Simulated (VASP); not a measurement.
Set up this calculation in VASP 6.6.1, as the native input.

```
Task                   : single point
Functional             : PBE
Potentials or basis    : VASP PAW PBE potentials, release 64 (Lu)
Cutoff                 : 520 eV
k mesh                 : 13 × 13 × 13
Occupations            : fermi-dirac, width 0.03 eV
Spin                   : no spin polarisation
Dipole correction      : no
Further INCAR settings : ALGO = Normal; EDIFF = 1e-07; NBANDS = 18
```

The structure of Lu lies in POSCAR:

```
Lu
1.0
    3.2345446773      0.0000000000      0.0000000000
    0.0000000000      3.2345446773      0.0000000000
    0.0000000000      0.0000000000      3.2345446773
Lu
1
Direct
    0.0000000000      0.0000000000      0.0000000000
```

This isn't the form of Lu at room conditions, which is hcp.

These files were run (other wordings do the same):

INCAR

```
SYSTEM = Lu
PREC = Accurate
ENCUT = 520
EDIFF = 1E-7
ISMEAR = -1
SIGMA = 0.03
LREAL = .False.
LASPH = .True.
NELM = 100
ALGO = Normal
ISIF = 2
LWAVE = .False.
LCHARG = .False.
GGA = PE
NBANDS = 18
```

KPOINTS

```
regular mesh
0
Gamma
  13 13 13
  0 0 0
```

Potentials or basis: VASP PAW PBE potentials, release 64 (Lu).

Launch:

```bash
$ cat potpaw_PBE.64/Lu/POTCAR > POTCAR
$ mpirun -np 1 vasp_std > vasp.out
```

It gave:

The pressure is -0.8 GPa and the band gap on the k mesh is zero (an odd number of electrons rules out a gap without spin polarisation).

Caveat: spin-orbit coupling is left out, which moves the levels of the heavy elements.

Run time: 12 s on 1 thread of Intel Xeon 8481C (shared host), peak memory 0.18 GiB.
